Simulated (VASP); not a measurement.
# FeO (I4/mmm) in VASP: notebook, part 3 of 3

VASP 6.6.1. Earlier steps stand in the parts before.

### Step 6. Summary

```csv
level,potentials or basis,fixed moment (μB),cell,k mesh,cutoff (eV),grid for exact exchange (PRECFOCK),share of exact exchange,gap on the mesh (eV),pressure (GPa),moment (μB)
PBEsol,"VASP PAW PBE potentials, release 64 (Fe_sv, O)",1.5,"a = 3.078 Å, angles 117.3, 117.3, 94.8°, 2 atoms",10 × 10 × 10,700,-,-,-,-35.4,1.50
r2SCAN,"VASP PAW PBE potentials, release 64 (Fe, O)",-,"a = 3.118 Å, angles 117.3, 117.3, 94.8°, 2 atoms",12 × 12 × 12,660,-,-,none,-18.1,4.00
r2SCAN,"VASP PAW PBE potentials, release 64 (Fe, O)",-,"a = 3.138 Å, angles 117.3, 117.3, 94.8°, 2 atoms",12 × 12 × 12,660,-,-,none,-19.7,4.00
PBEsol-based global hybrid with 25 % exact exchange,"VASP PAW PBE potentials, release 64 (Fe, O)",-,"a = 3.078 Å, angles 117.3, 117.3, 94.8°, 2 atoms",6 × 6 × 6,520,Normal,0.25,1.88,-9.8,4.00
```

Alike in all rows: task single point; spin collinear, ferromagnetic start; smearing fermi-dirac 0.05 eV.

Caveats: the PAW data sets were made with another functional, which shifts forces and pressure a little; a cell with one magnetic atom can't hold antiferromagnetic order, which such compounds often take; the cell stands under tension (at least some runs); semilocal functionals often make such compounds metallic where correlation or magnetic order opens a gap, which also shifts bond lengths (at least some runs); the total moment is fixed, so each spin has its own Fermi level and the state may be an excited one (at least some runs); the stress differs along the axes, from -14 to -8 GPa (at least some runs).

Total energies depend on the potentials used, so only differences within one code and one set of settings carry meaning.

Cost: 4 timed runs behind this (inputs of 2 atoms) took 99 s to 64 min of wall time each, on 1 to 4 MPI ranks of Intel Xeon Platinum 8488C (Sapphire Rapids) or virtual AMD Turin. Among them: PBEsol single point, 99 s on one MPI rank; r2SCAN single point (2 runs), 25 to 27 min each on one MPI rank. Launch command of the longest: `mpirun -np 4 vasp_std > vasp.out`. This isn't a like-for-like benchmark. The hosts were shared with other jobs.
